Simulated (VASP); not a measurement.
A run of VASP 6.6.1:

The input INCAR:

```
SYSTEM = Pt
PREC = Accurate
ENCUT = 520
EDIFF = 1E-8
ISMEAR = -1
SIGMA = 0.08
LREAL = .FALSE.
LASPH = .TRUE.
NELM = 60
ALGO = Normal
ISIF = 2
LWAVE = .FALSE.
LCHARG = .FALSE.
GGA = PE
LEFG = .TRUE.
NBANDS = 11
```

Contents of KPOINTS:

```
Automatic mesh
0
G
  12 12 12
  0 0 0
```

The input POSCAR:

```
Pt
1.0
    2.6249474257      0.0393742114      0.0393742114
    0.0393742114      2.6249474257      0.0393742114
    0.0393742114      0.0393742114      2.6249474257
Pt
1
Direct
    0.0000000000      0.0000000000      0.0000000000
```

Potentials or basis: VASP PAW PBE potentials, release 64 (Pt).

Launch:

```console
$ cat potpaw_PBE.64/Pt/POTCAR > POTCAR
$ mpirun -np 1 vasp_std > vasp.out
```

Hardware: 1 thread of Intel(R) Xeon(R) Platinum 8259CL CPU @ 2.50GHz (Skylake/Cascade Lake) (shared host).

Question: How long does it take, and how much memory?

Answer: It took 24 s on 1 thread of Intel(R) Xeon(R) Platinum 8259CL CPU @ 2.50GHz (Skylake/Cascade Lake) (shared host), peak memory 0.15 GiB. Counts: scf iterations 13, k points 189.
